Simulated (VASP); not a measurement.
**BaS: single point with PBE**

Crystal: BaS.

```
Ba S
1.0
     4.31738    0.00000    0.00000
    -2.15869    3.73896    0.00000
     0.00000    0.00000    7.65348
Ba S
2 2
Direct
  0.33333 0.66667 0.25000
  0.66667 0.33333 0.75000
  0.00000 0.00000 0.00000
  0.00000 0.00000 0.50000
```

| Quantity | Value |
| --- | --- |
| Program | VASP 6.6.1 |
| Task | single point |
| Functional | PBE |
| Potentials or basis | VASP PAW PBE potentials, release 64 (Ba_sv, S) |
| Cutoff | 520 eV |
| k mesh | 8 × 8 × 6 |
| Occupations | gaussian, width 0.05 eV |
| Spin | no spin polarisation |

- Pressure: 3.3 GPa
- Band gap on the k mesh: 1.85 eV (least direct gap 2.15 eV)

Stress tensor (GPa, compression positive):
```
3.30 0.00 0.00
0.00 3.30 0.00
0.00 0.00 3.22
```

Levels at points of the mesh, in eV from the valence-band top:
```
           k point  band 14  band 15  band 16  band 17  band 18  band 19
(0.00, 0.00, 0.00)    -0.82    -0.82     0.00     2.78     3.06     3.61
(0.50, 0.00, 0.00)    -1.43    -0.56    -0.31     1.85     4.14     4.63
(0.00, 0.00, 0.50)    -0.97    -0.97    -0.97     3.99     3.99     4.25
(0.50, 0.00, 0.50)    -1.38    -1.05    -1.05     2.95     2.95     5.61
```

Run time: 91 s on 1 thread of Intel(R) Xeon(R) Platinum 8259CL CPU @ 2.50GHz (Skylake/Cascade Lake), with other jobs on the host, peak memory 0.29 GiB.

Caveat: the cell stands under pressure; spin-orbit coupling is left out, which moves the levels of the heavy elements. A k mesh can miss the band edges.
